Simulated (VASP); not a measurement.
# CdS in VASP: further runs, part 2 of 2

VASP 6.6.1.

### 4 Single point, revPBE+D3(BJ)

This run uses another cell than the first one, of 20.29 Å³/atom, 1.134 times its volume.

File INCAR:

```
SYSTEM = CdS
ALGO = Normal ; EDIFF = 1E-6
ENCUT = 520 ; GGA = RE
ISIF = 2 ; ISMEAR = -1
IVDW = 12 ; LASPH = .TRUE.
LCHARG = .FALSE. ; LREAL = .FALSE.
LWAVE = .FALSE. ; NBANDS = 16
NELM = 100 ; PREC = Accurate
SIGMA = 0.05
```

File KPOINTS:

```
k-points
0
G
  7 7 5
  0 0 0
```

File POSCAR:

```
CdS
1.0
    3.7015757238      0.0000000000      0.0000000000
   -1.8507878619      3.2056586108      0.0000000000
    0.0000000000      0.0000000000      3.4190425257
Cd S
1 1
Direct
    0.0000000000      0.0000000000      0.6885420419
    0.6666666667      0.3333333333      0.1884579581
```

Potentials or basis: VASP PAW PBE potentials, release 64 (Cd, S).

Started as:

```console
$ cat potpaw_PBE.64/Cd/POTCAR potpaw_PBE.64/S/POTCAR > POTCAR
$ mpirun -np 1 vasp_std > vasp.out
```

OUTCAR:

```text
SYSTEM = CdS
   EDIFF = 1E-6
   ENCUT = 520
   GGA = RE
   ISIF = 2
   ISMEAR = -1
   IVDW = 12
   LASPH = .TRUE.
   LREAL = .FALSE.
   NELM = 100
   PREC = Accurate
 IVDW          = 12

 ion  position               nearest neighbor table
   1  0.000  0.000  0.689-   2 2.74   2 2.74   2 2.74   2 2.74   2 2.74   2 2.74
   2  0.667  0.333  0.188-   1 2.74   1 2.74   1 2.74   1 2.74   1 2.74   1 2.74

  LATTYP: Found a hexagonal cell.
 ALAT       =     3.7015757238
 C/A-ratio  =     0.9236721820

  Lattice vectors:

 A1 = (   3.7015757238,   0.0000000000,   0.0000000000)
 A2 = (  -1.8507878619,   3.2056586108,   0.0000000000)
 A3 = (   0.0000000000,   0.0000000000,   3.4190425257)

Analysis of symmetry for initial positions (statically):
=====================================================================
 Subroutine PRICEL returns:
 Original cell was already a primitive cell.

 Routine SETGRP: Setting up the symmetry group for a
 hexagonal supercell.

 Subroutine GETGRP returns: Found  6 space group operations
 (whereof  6 operations were pure point group operations)
 out of a pool of 24 trial point group operations.

The static configuration has the point symmetry C_3v.

Analysis of symmetry for dynamics (positions and initial velocities):
=====================================================================
 Subroutine PRICEL returns:
 Original cell was already a primitive cell.

 Routine SETGRP: Setting up the symmetry group for a
 hexagonal supercell.

 Subroutine GETGRP returns: Found  6 space group operations
 (whereof  6 operations were pure point group operations)
 out of a pool of 24 trial point group operations.

The dynamic configuration has the point symmetry C_3v.

 Subroutine INISYM returns: Found  6 space group operations
 (whereof  6 operations are pure point group operations),
 and found     1 'primitive' translations

----------------------------------------------------------------------------------------

                                     Primitive cell

[... 110 lines left out ...]
     AMIX_MAG =   1.60;   BMIX_MAG =  1.00
  volume/ion in A,a.u.               =      20.29       136.89
  Fermi-wavevector in a.u.,A,eV,Ry     =   1.248618  2.359546 21.212115  1.559046
  Thomas-Fermi vector in A             =   2.382696
   LORBIT       =      0    0 simple, 1 ext, 2 COOP (PROOUT), +10 PAW based schemes
   GGA     = RE    functional components
   LHFCALC =     F    Hartree Fock is set to
   AEXX    =    0.0000 exact exchange contribution
   IVDW    =    12    specifies the selected vdW correction
   LEPSILON=     F    determine dielectric tensor
   LRPA    =     F    only Hartree local field effects (RPA)
 non-spin polarized calculation
  energy-cutoff  :      520.00
  volume of cell :       40.57
 maximum number of plane-waves:      1105
   NGX = 13   NGY = 13   NGZ = 13

 number of electron      17.9999996 magnetization

 Free energy of the ion-electron system (eV)
  ---------------------------------------------------
  ext. energy  EPLUGINS =         0.00000000
  ---------------------------------------------------
  free energy    TOTEN  =        -4.80404274 eV

  energy without entropy =       -4.80263641  energy(sigma->0) =       -4.80333958

 E-fermi :   3.7342     XC(G=0): -10.3121

 val. band max:        3.6717290184   @ k =   0.0000   0.0000   0.0000
 cond. band min:       4.1458746708   @ k =   0.4286   0.1429   0.4000
 fundamental gap:      0.4741456523
 Fermi energy:         3.7341803894

 k-point     1 :       0.0000    0.0000    0.0000
  band No.  band energies     occupation
      1      -9.7435      2.00000
      2      -4.9223      2.00000
      3      -4.8213      2.00000
      4      -4.8213      2.00000
      5      -4.4374      2.00000
      6      -4.4374      2.00000
[... 433 lines left out ...]
      3      -4.7972      2.00000
      4      -4.5351      2.00000
      5      -4.4550      2.00000
      6      -4.3954      2.00000
[... 8 lines left out ...]
     15      15.6327      0.00000
     16      17.3532      0.00000

 [... further k-points ...]

------------------------ aborting loop because EDIFF is reached ----------------------------------------

 Edisp (eV)   -1.48611

 E8    (eV) :    -1.0103

  FORCE on cell =-STRESS in cart. coord.  units (eV):
  Direction    XX          YY          ZZ          XY          YZ          ZX
  --------------------------------------------------------------------------------------
  -------------------------------------------------------------------------------------
  Total       0.08675     0.08675     0.11236    -0.00000     0.00000     0.00000
  in kB       3.42582     3.42582     4.43735    -0.00000     0.00000     0.00000
  external pressure =        3.76 kB  Pullay stress =        0.00 kB

 VOLUME and BASIS-vectors are now :
 -----------------------------------------------------------------------------
  energy-cutoff  :      520.00
  volume of cell :       40.57
      direct lattice vectors                 reciprocal lattice vectors
     3.701575724  0.000000000  0.000000000     0.270155219  0.155974188  0.000000000
    -1.850787862  3.205658611  0.000000000     0.000000000  0.311948377  0.000000000
     0.000000000  0.000000000  3.419042526     0.000000000  0.000000000  0.292479544

 POSITION                                       TOTAL-FORCE (eV/Angst)
 -----------------------------------------------------------------------------------
      0.00000      0.00000      2.35415         0.000000     -0.000000     -0.000536
      1.85079      1.06855      0.64435        -0.000000      0.000000      0.000536
 -----------------------------------------------------------------------------------
    total drift:                                0.000000     -0.000000     -0.000008

  FREE ENERGIE OF THE ION-ELECTRON SYSTEM (eV)
  ---------------------------------------------------
  free  energy   TOTEN  =        -6.2901565748 eV

  energy  without entropy=       -6.2887502423  energy(sigma->0) =       -6.28945341
```

stdout:

```text
POSCAR found type information on POSCAR CdS
 POSCAR found :  2 types and       2 ions
 scaLAPACK will be used
 -----------------------------------------------------------------------------
|                                                                             |
|                                                                             |
|     You enforced a specific xc type in the INCAR file but a different       |
|     I HOPE YOU KNOW WHAT YOU ARE DOING!                                     |
|                                                                             |
 -----------------------------------------------------------------------------

 LDA part: xc-table for (Slater+PW92), standard interpolation
 POSCAR, INCAR and KPOINTS ok, starting setup
 FFT: planning ... GRIDC
 FFT: planning ... GRID_SOFT
 FFT: planning ... GRID
 WAVECAR not read
 entering main loop
```

Run time: 13 s. Hardware: 1 thread of Intel Xeon Platinum 8488C (Sapphire Rapids), shared host; peak memory 0.17 GiB.

Results:

* Free energy: -6.2902 eV
* Pressure: 0.4 GPa
* Dispersion energy per atom: -0.743 eV

Stress tensor (GPa, compression positive):
```
0.34 0.00 0.00
0.00 0.34 0.00
0.00 0.00 0.44
```

Levels at points of the mesh, in eV from the Fermi level:
```tsv
k point	band 7	band 8	band 9	band 10	band 11	band 12
(0.00, 0.00, 0.00)	-1.50	-0.85	-0.85	-0.06	6.59	6.66
```

Caveat: the k points lie up to 0.37 Å⁻¹ apart; the PAW data sets were made with another functional, which shifts forces and pressure a little; pairwise dispersion overbinds metals, which lowers pressure and volume.

### 5 Single point, revPBE+D4

This run uses another cell than the first one, of 20.42 Å³/atom, 1.141 times its volume.

File INCAR:

```
SYSTEM = CdS
PREC = Accurate
ENCUT = 520
EDIFF = 1E-6
ISMEAR = -1
SIGMA = 0.05
LREAL = .False.
LASPH = .True.
NELM = 60
ALGO = Normal
ISIF = 2
LWAVE = .False.
LCHARG = .False.
GGA = RE
IVDW = 13
NBANDS = 16
```

File KPOINTS:

```
Automatic mesh
0
Gamma
  7 7 5
  0 0 0
```

File POSCAR:

```
CdS
1.0
    3.7104744580      0.0000000000      0.0000000000
   -1.8552372290      3.2133651407      0.0000000000
    0.0000000000      0.0000000000      3.4249914900
Cd S
1 1
Direct
    0.0000000000      0.0000000000      0.6887423791
    0.6666666667      0.3333333333      0.1882576209
```

Started as:

```console
$ cat potpaw_PBE.64/Cd/POTCAR potpaw_PBE.64/S/POTCAR > POTCAR
$ mpirun -np 1 vasp_std > vasp.out
```

It took 14 s on 1 thread of Intel Xeon Platinum 8488C (Sapphire Rapids), shared host; peak memory 0.16 GiB.

Results (log left out):

```yaml
Free_energy: -6.1969 eV
Pressure: 0.4 GPa
Dispersion_energy_per_atom: -0.691 eV
```

Forces on the atoms (eV/Å):
```
Cd   0.000  0.000 -0.003
S    0.000  0.000  0.003
```

Stress tensor (GPa, compression positive):
```
0.35 0.00 0.00
0.00 0.35 0.00
0.00 0.00 0.47
```

Levels at points of the mesh, in eV from the Fermi level:
```csv
k point,band 6,band 7,band 8,band 9,band 10,band 11,band 12,band 13
"(0.00, 0.00, 0.00)",-8.16,-1.48,-0.84,-0.84,-0.08,6.60,6.66,6.66
```

Caveat: the k points lie up to 0.37 Å⁻¹ apart; the PAW data sets were made with another functional, which shifts forces and pressure a little; pairwise dispersion overbinds metals, which lowers pressure and volume.

### 6 Summary

| level | cell | pressure (GPa) |
| --- | --- | --- |
| RPBE+D3(BJ) | a = 3.529, b = 3.529, c = 3.318 Å, angles 90.0, 90.0, 120.0°, 2 atoms | 0.8 |
| RPBE+D4 | a = 3.707, b = 3.707, c = 3.429 Å, angles 90.0, 90.0, 120.0°, 2 atoms | 0.4 |
| revPBE+D3(BJ) | a = 3.702, b = 3.702, c = 3.419 Å, angles 90.0, 90.0, 120.0°, 2 atoms | 0.4 |
| revPBE+D4 | a = 3.710, b = 3.710, c = 3.425 Å, angles 90.0, 90.0, 120.0°, 2 atoms | 0.4 |

Alike in all rows: task single point; potentials or basis VASP PAW PBE potentials, release 64 (Cd, S); no spin polarisation; k mesh 7 × 7 × 5; cutoff (eV) 520; smearing fermi-dirac 0.05 eV.

Caveats: some runs use coarse meshes; the PAW data sets were made with another functional, which shifts forces and pressure a little; pairwise dispersion overbinds metals, which lowers pressure and volume (some runs).

Total energies depend on the potentials used, so only differences within one code and one set of settings carry meaning.
